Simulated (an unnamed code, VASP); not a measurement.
**Cd4SeS3: VASP beside the unnamed code**

```
Cd Se S
1.0
    -2.99840    2.99840    5.99383
     2.99840   -2.99840    5.99383
     2.99840    2.99840   -5.99383
Cd Se S
4 1 3
Direct
  0.88555 0.37073 0.00000
  0.37073 0.88555 0.00000
  0.11445 0.11445 0.48517
  0.62927 0.62927 0.51483
  0.50000 0.50000 0.00000
  0.75000 0.25000 0.50000
  0.25000 0.75000 0.50000
  0.00000 0.00000 0.00000
```

Alike in both runs: functional PBE; k mesh 4 × 4 × 4; occupations gaussian, width 0.1 eV; no spin polarisation.

The unnamed code relaxed the structure, and its values are those at the end. VASP's run is a single point on that final structure, the one shown.

|  | VASP | unnamed code |
| --- | --- | --- |
| version | VASP 6.6.1 | unnamed code |
| potentials or method | VASP PAW PBE potentials, release 64 (Cd, Se, S) | scalar-relativistic, plane waves, PAW |
| plane-wave cutoff (eV) | 520 | 420 |
| valence electrons in the cell | 72 | 114 |

|  | VASP | unnamed code | unnamed code less VASP |
| --- | --- | --- | --- |
| gap on the k mesh at the Fermi level (eV) | 0.88 | 0.88 | -0.001 |
| least direct gap on the mesh (eV) | 0.88 | 0.88 | -0.001 |
| pressure (GPa) | 0.2 | -0.1 | -0.28 |
| rms of the force components (eV/Å) | 0.007 | 0.006 | -0.0005 |

VASP's potentials hold 72 valence electrons a cell and the unnamed code's 114, so a difference there can come from the potentials and not from the codes.

Cost of the runs:

- unnamed code: 59 s of wall time on 1 thread of an Intel Xeon Platinum 8488C (Sapphire Rapids), started by `dft run input.yaml --threads 1 --pin off --max-ram 2560MiB --backend cpu --events-out ev --progress --plain --runs-dir out`.

Each run was timed once on a host shared with other jobs, which can slow it. The unnamed code's time covers its whole relaxation, of 4 steps. The unnamed code was a development build.
